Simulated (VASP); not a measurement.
# Si (R-3m) in VASP: notebook, part 2 of 2

VASP 6.6.1. Earlier steps stand in the parts before.

## 3. Single point, HSE06 (strain along [111] +1.5%)

The input, POSCAR:

```
Si
1.0
    0.0272211890      2.7493400848      2.7493400848
    2.7493400848      0.0272211890      2.7493400848
    2.7493400848      2.7493400848      0.0272211890
Si
2
Direct
    0.0005776340      0.0005776340      0.0005776340
    0.2494223660      0.2494223660      0.2494223660
```

The input, INCAR.step1:

```
SYSTEM = Si
PREC = Accurate
ENCUT = 400
EDIFF = 1E-5
ISMEAR = 0
SIGMA = 0.01
LREAL = .False.
LASPH = .True.
NELM = 120
ALGO = Normal
ISIF = 2
LWAVE = .True.
LCHARG = .False.
NBANDS = 11
GGA = PE
GGA_COMPAT = .False.
```

The input, INCAR.step2:

```
SYSTEM = Si
PREC = Accurate
ENCUT = 400
EDIFF = 1E-6
ISMEAR = 0
SIGMA = 0.01
LREAL = .False.
LASPH = .True.
NELM = 120
ALGO = Normal
ISIF = 2
LWAVE = .False.
LCHARG = .False.
GGA = PE
LHFCALC = .True.
HFSCREEN = 0.2079
PRECFOCK = Normal
NBANDS = 11
ISTART = 1
GGA_COMPAT = .False.
```

The input, KPOINTS:

```
regular mesh
0
Gamma
  6 6 6
  0 0 0
```

Potentials or basis: VASP PAW PBE potentials, release 64 (Si).

Command:

```sh
cat potpaw_PBE.64/Si/POTCAR > POTCAR
cp INCAR.step1 INCAR
mpirun -np 1 vasp_std > vasp.out
cp INCAR.step2 INCAR
mpirun -np 1 vasp_std > vasp.out
```

OUTCAR:

```text
SYSTEM = Si
   PREC = Accurate
   ENCUT = 400
   EDIFF = 1E-6
   ISMEAR = 0
   LREAL = .False.
   LASPH = .True.
   NELM = 120
   ISIF = 2
   GGA = PE
   LHFCALC = .True.
   HFSCREEN = 0.2079
   PRECFOCK = Normal
   ISTART = 1

 ion  position               nearest neighbor table
   1  0.001  0.001  0.001-   2 2.37   2 2.37   2 2.37   2 2.38
   2  0.249  0.249  0.249-   1 2.37   1 2.37   1 2.37   1 2.38

  LATTYP: Found a trigonal (rhomboedric) cell.
 ALAT       =     3.8882493229
 COS(alpha) =     0.5098759986

  Lattice vectors:

 A1 = (   0.0272211890,   2.7493400848,   2.7493400848)
 A2 = (   2.7493400848,   0.0272211890,   2.7493400848)
 A3 = (   2.7493400848,   2.7493400848,   0.0272211890)

Analysis of symmetry for initial positions (statically):
=====================================================================
 Subroutine PRICEL returns:
 Original cell was already a primitive cell.

 Routine SETGRP: Setting up the symmetry group for a
 trigonal (rhombohedral) supercell.

 Subroutine GETGRP returns: Found 12 space group operations
 (whereof  6 operations were pure point group operations)
 out of a pool of 12 trial point group operations.
[... 185 lines left out ...]
      3       5.2970      2.00000
      4       5.2970      2.00000
      5       8.4095      0.00000
      6       8.6274      0.00000
      7       8.6274      0.00000
      8       9.3390      0.00000
      9      13.9567      0.00000
     10      14.0230      0.00000
     11      14.0230      0.00000
[... 309 lines left out ...]
 k-point    24 :      -0.3333    0.5000    0.1667
  band No.  band energies     occupation
      1      -3.2499      2.00000
      2      -3.1688      2.00000
      3       1.3512      2.00000
      4       1.4116      2.00000
      5       8.6143      0.00000
      6       8.8133      0.00000
      7      12.8502      0.00000
      8      13.1131      0.00000
      9      16.9854      0.00000
     10      16.9993      0.00000
     11      19.3540      0.00000

 [... further k-points ...]

------------------------ aborting loop because EDIFF is reached ----------------------------------------

  FORCE on cell =-STRESS in cart. coord.  units (eV):
  Direction    XX          YY          ZZ          XY          YZ          ZX
  --------------------------------------------------------------------------------------
  -------------------------------------------------------------------------------------
  Total       -0.4932490     -0.4932490     -0.4932490     -0.2057272     -0.2057272     -0.2057272
  in kB      -19.3000973    -19.3000973    -19.3000973     -8.0497993     -8.0497993     -8.0497993
  external PRESSURE =     -19.3000973 kB  Pullay stress =       0.0000000 kB

 VOLUME and BASIS-vectors are now :
 -----------------------------------------------------------------------------
  energy-cutoff  :      400.00
  volume of cell :       40.95
      direct lattice vectors                 reciprocal lattice vectors
     0.027221189  2.749340085  2.749340085    -0.184585271  0.182775612  0.182775612
     2.749340085  0.027221189  2.749340085     0.182775612 -0.184585271  0.182775612
     2.749340085  2.749340085  0.027221189     0.182775612  0.182775612 -0.184585271

 POSITION                                       TOTAL-FORCE (eV/Angst)
 -----------------------------------------------------------------------------------
      0.00319      0.00319      0.00319        -0.001254     -0.001254     -0.001254
      1.37828      1.37828      1.37828         0.001254      0.001254      0.001254
 -----------------------------------------------------------------------------------
    total drift:                               -0.000000     -0.000000     -0.000000

  FREE ENERGIE OF THE ION-ELECTRON SYSTEM (eV)
  ---------------------------------------------------
  free  energy   TOTEN  =       -12.5249308538 eV

  energy  without entropy=      -12.5249308538  energy(sigma->0) =      -12.52493085
```

OUTCAR.step1:

```text
SYSTEM = Si
   PREC = Accurate
   ENCUT = 400
   EDIFF = 1E-5
   ISMEAR = 0
   LREAL = .False.
   LASPH = .True.
[... 561 lines left out ...]
      0.00319      0.00319      0.00319         0.002632      0.002632      0.002632
      1.37828      1.37828      1.37828        -0.002632     -0.002632     -0.002632
 -----------------------------------------------------------------------------------
    total drift:                                0.000000      0.000000      0.000000

  FREE ENERGIE OF THE ION-ELECTRON SYSTEM (eV)
  ---------------------------------------------------
  free  energy   TOTEN  =       -10.8232894126 eV

  energy  without entropy=      -10.8232894126  energy(sigma->0) =      -10.82328941
```

OSZICAR.step1:

```text
N       E                     dE             d eps       ncg     rms          rms(c)
DAV:   1     0.346998248316E+01    0.34700E+01   -0.27667E+03   704   0.449E+02
DAV:   2    -0.105754855786E+02   -0.14045E+02   -0.13385E+02   899   0.752E+01
DAV:   3    -0.109918832459E+02   -0.41640E+00   -0.41566E+00   913   0.110E+01
DAV:   4    -0.109950596060E+02   -0.31764E-02   -0.31761E-02   827   0.123E+00
DAV:   5    -0.109950902166E+02   -0.30611E-04   -0.30610E-04   892   0.108E-01    0.475E+00
DAV:   6    -0.108765772605E+02    0.11851E+00   -0.65912E-02   811   0.106E+00    0.289E+00
DAV:   7    -0.108216886986E+02    0.54889E-01   -0.12972E-01   821   0.160E+00    0.170E-01
DAV:   8    -0.108230406929E+02   -0.13520E-02   -0.59765E-03   812   0.416E-01    0.820E-02
DAV:   9    -0.108232594731E+02   -0.21878E-03   -0.21047E-04   913   0.870E-02    0.583E-02
DAV:  10    -0.108232879089E+02   -0.28436E-04   -0.24120E-05   820   0.276E-02    0.670E-03
DAV:  11    -0.108232894126E+02   -0.15036E-05   -0.30377E-06   627   0.930E-03
   1 F= -.10823289E+02 E0= -.10823289E+02  d E =-.349452E-18
```

Wall time 13 min (1 thread of Oxide Virtual Turin-like, shared host); peak memory 0.22 GiB.

Results:

```
Free energy            : -12.5249 eV
Pressure               : -1.9 GPa
Band gap on the k mesh : 1.22 eV (least direct gap 3.11 eV)
```

Forces in eV/Å, atoms in the order of the input:
```
Si  -0.001 -0.001 -0.001
Si   0.001  0.001  0.001
```

Caveat: the cell differs from its parent crystal (strain along [111] +1.5%); the PAW data sets were made with another functional, which shifts forces and pressure a little. A k mesh can miss the band edges.
